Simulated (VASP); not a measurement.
# Br (P6_3/mmc) in VASP: further runs

Runs on Br. Level: PBE. Tasks: relaxation of cell and atoms, single point.

All numbers are computed with VASP 6.6.1; they aren't measurements. Logs are shortened: lines on timing, memory, paths and dates and some standing lists are left out, and cuts for length are marked.

**1. The cell of the first run**

Symmetry: P6_3/mmc, No. 194, hexagonal system. The conventional cell has a = 3.189 Å, b = 3.189 Å, c = 4.317 Å, α = 90.00°, β = 90.00°, γ = 120.00°. Within 3.7 Å of Br (site symmetry -6m2) lie 12 Br at 2.84 to 3.19 Å.

**2. Relaxation of cell and atoms, PBE, target pressure 25 GPa, at which the enthalpy is minimised**

INCAR

```
SYSTEM = Br
PREC = Accurate
ENCUT = 500
EDIFF = 1E-7
ISMEAR = -1
SIGMA = 0.1
LREAL = .False.
LASPH = .True.
NELM = 120
ALGO = Normal
ISIF = 3
LWAVE = .False.
LCHARG = .False.
GGA = PE
IBRION = 2
NSW = 32
EDIFFG = -0.005
PSTRESS = 250.0
GGA_COMPAT = .False.
NELMIN = 4
```

KPOINTS

```
regular mesh
0
Gamma
  15 15 8
  0 0 0
```

POSCAR

```
Br
1.0
    3.1893849712      0.0000000000      0.0000000000
   -1.5946924856      2.7620884076      0.0000000000
    0.0000000000      0.0000000000      4.3167208618
Br
2
Direct
    0.3333333333      0.6666666667      0.2500000000
    0.6666666667      0.3333333333      0.7500000000
```

Potentials or basis: VASP PAW PBE potentials, release 64 (Br).

Command:

```
$ cat potpaw_PBE.64/Br/POTCAR > POTCAR
$ mpirun -np 1 vasp_std > vasp.out
```

OUTCAR:

```text
SYSTEM = Br
   PREC = Accurate
   ENCUT = 500
   EDIFF = 1E-7
   ISMEAR = -1
   LREAL = .False.
   LASPH = .True.
   NELM = 120
   ISIF = 3
   GGA = PE
   IBRION = 2
   NSW = 32
   EDIFFG = -0.005
   PSTRESS = 250.0
   NELMIN = 4

 ion  position               nearest neighbor table
   1  0.333  0.667  0.250-
   2  0.667  0.333  0.750-

  LATTYP: Found a hexagonal cell.
 ALAT       =     3.1893849712
 C/A-ratio  =     1.3534649786

  Lattice vectors:

 A1 = (   3.1893849712,   0.0000000000,   0.0000000000)
 A2 = (  -1.5946924856,   2.7620884076,   0.0000000000)
 A3 = (   0.0000000000,   0.0000000000,   4.3167208618)

Analysis of symmetry for initial positions (statically):
=====================================================================
 Subroutine PRICEL returns:
 Original cell was already a primitive cell.

 Routine SETGRP: Setting up the symmetry group for a
 hexagonal supercell.

 Subroutine GETGRP returns: Found 24 space group operations
 (whereof 12 operations were pure point group operations)
 out of a pool of 24 trial point group operations.

The static configuration has the point symmetry D_3d.
 The point group associated with its full space group is D_6h.

Analysis of symmetry for dynamics (positions and initial velocities):
=====================================================================
 Subroutine PRICEL returns:
 Original cell was already a primitive cell.

 Routine SETGRP: Setting up the symmetry group for a
 hexagonal supercell.

 Subroutine GETGRP returns: Found 24 space group operations
 (whereof 12 operations were pure point group operations)
 out of a pool of 24 trial point group operations.

The dynamic configuration has the point symmetry D_3d.
 The point group associated with its full space group is D_6h.

 Subroutine INISYM returns: Found 24 space group operations
 (whereof 12 operations are pure point group operations),
 and found     1 'primitive' translations

----------------------------------------------------------------------------------------

                                     Primitive cell

  volume of cell :      38.0276

  direct lattice vectors                    reciprocal lattice vectors
     3.189384971  0.000000000  0.000000000     0.313540074  0.181022446  0.000000000
    -1.594692486  2.762088408  0.000000000     0.000000000  0.362044892  0.000000000
     0.000000000  0.000000000  4.316720862     0.000000000  0.000000000  0.231657323
[... 94 lines left out ...]
   PSTRESS=  250.0 pullay stress
   NELECT =      14.0000    total number of electrons
   NUPDOWN=      -1.0000    fix difference up-down
   EMIN   =  10.00;   EMAX   =-10.00  energy-range for DOS
   EFERMI =   0.00;   METHOD = LEGACY
   ISMEAR =    -1;   SIGMA  =   0.10  broadening in eV -4-tet -1-fermi 0-gaus
   EFERMI_NEDOS =   21; number of points for ismear=-14 and -15
   IALGO  =     38    algorithm
   IMIX   =      4    mixing-type and parameters
     AMIX     =   0.40;   BMIX     =  1.00
     AMIX_MAG =   1.60;   BMIX_MAG =  1.00
  volume/ion in A,a.u.               =      19.01       128.31
  Fermi-wavevector in a.u.,A,eV,Ry     =   1.173324  2.217261 18.730999  1.376690
  Thomas-Fermi vector in A             =   2.309739
   LORBIT       =      0    0 simple, 1 ext, 2 COOP (PROOUT), +10 PAW based schemes
   GGA     = PE    functional components
   LHFCALC =     F    Hartree Fock is set to
   AEXX    =    0.0000 exact exchange contribution
   IVDW    =     0    specifies the selected vdW correction
   LEPSILON=     F    determine dielectric tensor
   LRPA    =     F    only Hartree local field effects (RPA)
 conjugate gradient relaxation of ions
 non-spin polarized calculation
  energy-cutoff  :      500.00
  volume of cell :       38.03
 maximum number of plane-waves:       980
 NGX is ok and might be reduce to    24

--------------------------------------- Ionic step        1  -------------------------------------------

 number of electron      14.0000000 magnetization

 Free energy of the ion-electron system (eV)
  ---------------------------------------------------
  ext. energy  EPLUGINS =         0.00000000
  ---------------------------------------------------
  free energy    TOTEN  =        -1.28557866 eV

  energy without entropy =       -1.22950827  energy(sigma->0) =       -1.25754346

------------------------ aborting loop because EDIFF is reached ----------------------------------------

  FORCE on cell =-STRESS in cart. coord.  units (eV):
  Direction    XX          YY          ZZ          XY          YZ          ZX
  --------------------------------------------------------------------------------------
  -------------------------------------------------------------------------------------
  Total        5.9451107      5.9451107      5.9422737      0.0000000     -0.0000000      0.0000000
  in kB      250.4794152    250.4794153    250.3598866      0.0000000     -0.0000000      0.0000000
  external PRESSURE =       0.4395724 kB  Pullay stress =     250.0000000 kB
[... 63 lines left out ...]
--------------------------------------- Ionic step        3  -------------------------------------------

 number of electron      14.0000000 magnetization

 Free energy of the ion-electron system (eV)
  ---------------------------------------------------
  ext. energy  EPLUGINS =         0.00000000
  ---------------------------------------------------
  free energy    TOTEN  =        -1.28759883 eV

  energy without entropy =       -1.23149852  energy(sigma->0) =       -1.25954868

 E-fermi :   5.9166     XC(G=0): -10.8647

 val. band max:        5.9148108833   @ k =   0.4667   0.0667   0.5000
 cond. band min:       5.9179372418   @ k =   0.2667   0.1333   0.1250
 fundamental gap:      0.0031263585
 Fermi energy:         5.9165682156

 k-point     1 :       0.0000    0.0000    0.0000
  band No.  band energies     occupation
      1     -12.4192      2.00000
      2      -8.1200      2.00000
      3      -1.4829      2.00000
      4       4.4704      2.00000
      5       4.4704      2.00000
      6       6.4854      0.00674
      7       6.4854      0.00674
      8       8.2732      0.00000
      9      11.9203      0.00000
     10      15.0434      0.00000
     11      16.9510      0.00000
[... 309 lines left out ...]
 k-point    24 :       0.4000    0.2000    0.0000
  band No.  band energies     occupation
      1      -9.7284      2.00000
      2      -8.7766      2.00000
      3      -0.3981      2.00000
      4       1.8002      2.00000
      5       1.8200      2.00000
      6       2.2111      2.00000
      7       3.4464      2.00000
      8       4.9350      1.99989
      9      12.3398      0.00000
     10      13.6324      0.00000
     11      17.8863      0.00000

 [... further k-points ...]
[... 5 lines left out ...]
  --------------------------------------------------------------------------------------
  -------------------------------------------------------------------------------------
  Total        5.9371281      5.9371281      5.9313786      0.0000000     -0.0000000      0.0000000
  in kB      250.0580280    250.0580281    249.8158750      0.0000000     -0.0000000      0.0000000
  external PRESSURE =      -0.0226897 kB  Pullay stress =     250.0000000 kB
[... 21 lines left out ...]
  energy  without entropy=       -1.2314985197  energy(sigma->0) =       -1.25954868

  enthalpy is  TOTEN    =         4.6481514702 eV   P V=        5.9357503019

 reached required accuracy - stopping structural energy minimisation
```

Wall time 2.3 min (1 thread of Intel Xeon 8481C, shared host); peak memory 0.17 GiB.

What came out:

- Free energy: -1.2876 eV
- Relaxed volume: 19.02 Å³/atom
- Relaxed cell: a = 3.190 Å, b = 3.190 Å, c = 4.317 Å, α = 90.00°, β = 90.00°, γ = 120.00°
- Space group after relaxing (to 0.1 Å): P6_3/mmc (No. 194)
- Energy change on relaxing (the run minimises the enthalpy): -1.0 meV/atom
- Ionic steps: 3
- Pressure after relaxing: 25.0 GPa
- Band gap on the k mesh: zero (bands 7 and 8 overlap by 3.19 eV)

The path:
```
step  energy change (eV)  largest force (eV/Å)  pressure (GPa)  volume (Å³)
   1              0.0000                0.0000           25.04        38.03
   2             -0.0045                0.0000           24.94        38.06
   3             -0.0020                0.0000           25.00        38.04
```

Final structure:
```xyz
2
Lattice="3.1898 0.0000 0.0000 -1.5949 2.7624 0.0000 0.0000 0.0000 4.3171" Properties=species:S:1:pos:R:3 pbc="T T T"
Br    0.0000    1.8416    1.0793
Br    1.5949    0.9208    3.2378
```

Levels at points of the mesh, in eV from the Fermi level:
```tsv
k point	band 3	band 4	band 5	band 6	band 7	band 8	band 9	band 10	band 11
(0.00, 0.00, 0.00)	-7.40	-1.45	-1.45	0.57	0.57	2.36	6.00	9.13	11.03
(0.00, 0.00, 0.50)	-2.51	-2.51	-0.47	-0.47	-0.47	-0.47	8.59	8.59	10.34
```

Caveat: the cell is relaxed towards a set pressure, so the run minimises the enthalpy, not the energy.

**3. Single point, PBE**

INCAR

```
SYSTEM = Br
  PREC = Accurate
  ENCUT = 500
  EDIFF = 1E-6
  ISMEAR = -1
  SIGMA = 0.1
  LREAL = .False.
  LASPH = .True.
  NELM = 120
  ALGO = Normal
  ISIF = 2
  LWAVE = .False.
  LCHARG = .False.
  GGA = PE
  NBANDS = 14
  GGA_COMPAT = .False.
```

KPOINTS

```
Automatic mesh
0
Gamma
  15 15 8
  0 0 0
```

POSCAR is that of step 2.

Potentials or basis: VASP PAW PBE potentials, release 64 (Br).

Command:

```
$ cat potpaw_PBE.64/Br/POTCAR > POTCAR
$ mpirun -np 1 vasp_std > vasp.out
```

It took 28 s on 1 thread of Intel Xeon 8481C, shared host; peak memory 0.18 GiB.

The run converged. Its results:

| Property | Result |
| --- | --- |
| Free energy | -1.2856 eV |
| Pressure | 25.0 GPa |
| Band gap on the k mesh | zero (bands 7 and 8 overlap by 3.19 eV) |

Levels at points of the mesh, in eV from the Fermi level:
```tsv
k point	band 5	band 6	band 7	band 8	band 9	band 10
(0.00, 0.00, 0.00)	-1.45	0.57	0.57	2.36	6.00	9.13
(0.00, 0.00, 0.50)	-0.47	-0.47	-0.47	-0.47	8.59	8.59
```

Caveat: the cell stands under pressure.

**4. Single point, PBE**

INCAR

```
ALGO = Normal
EDIFF = 1E-6
ENCUT = 500
GGA = PE
GGA_COMPAT = F
ISIF = 2
ISMEAR = -1
LASPH = T
LCHARG = F
LREAL = F
LWAVE = F
NBANDS = 14
NELM = 120
PREC = Accurate
SIGMA = 0.1
```

KPOINTS

```
k-points
0
Gamma
  15 15 8
```

POSCAR

```
Br
1.0
    3.1901344102      0.0000000000      0.0000000000
   -1.5950672051      2.7627374407      0.0000000000
    0.0000000000      0.0000000000      4.3160568727
Br
2
Direct
    0.3333333333      0.6666666667      0.2500000000
    0.6666666667      0.3333333333      0.7500000000
```

Command:

```
$ cat potpaw_PBE.64/Br/POTCAR > POTCAR
$ mpirun -np 1 vasp_std > vasp.out
```

Run time: 62 s. Hardware: 1 thread of Intel Xeon 8481C, shared host; peak memory 0.18 GiB.

The run converged. Its results:

* Free energy: -1.2875 eV
* Pressure: 25.0 GPa
* Band gap on the k mesh: zero (bands 7 and 8 overlap by 3.19 eV)

Levels at points of the mesh, in eV from the Fermi level:
```csv
k point,band 5,band 6,band 7,band 8,band 9,band 10
"(0.00, 0.00, 0.00)",-1.45,0.57,0.57,2.36,6.00,9.12
"(0.00, 0.00, 0.50)",-0.47,-0.47,-0.47,-0.47,8.59,8.59
```

Caveat: the cell stands under pressure.

**5. The runs side by side**

```csv
task,cell,gap on the mesh (eV),pressure (GPa)
relaxation of cell and atoms,"relaxed to 25 GPa from a = 3.189, b = 3.189, c = 4.317 Å, angles 90.0, 90.0, 120.0°, 2 atoms",none,25.0
single point,"a = 3.189, b = 3.189, c = 4.317 Å, angles 90.0, 90.0, 120.0°, 2 atoms",none,25.0
single point,"a = 3.190, b = 3.190, c = 4.316 Å, angles 90.0, 90.0, 120.0°, 2 atoms",none,25.0
```

Alike in all rows: level PBE; potentials or basis VASP PAW PBE potentials, release 64 (Br); no spin polarisation; k mesh 15 × 15 × 8; cutoff (eV) 500; smearing fermi-dirac 0.1 eV.

Caveats: the cell stands under pressure (at least some runs); the cell is relaxed towards a set pressure, so the run minimises the enthalpy, not the energy (at least some runs).

Absolute energies hang on the potentials; compare differences alone.
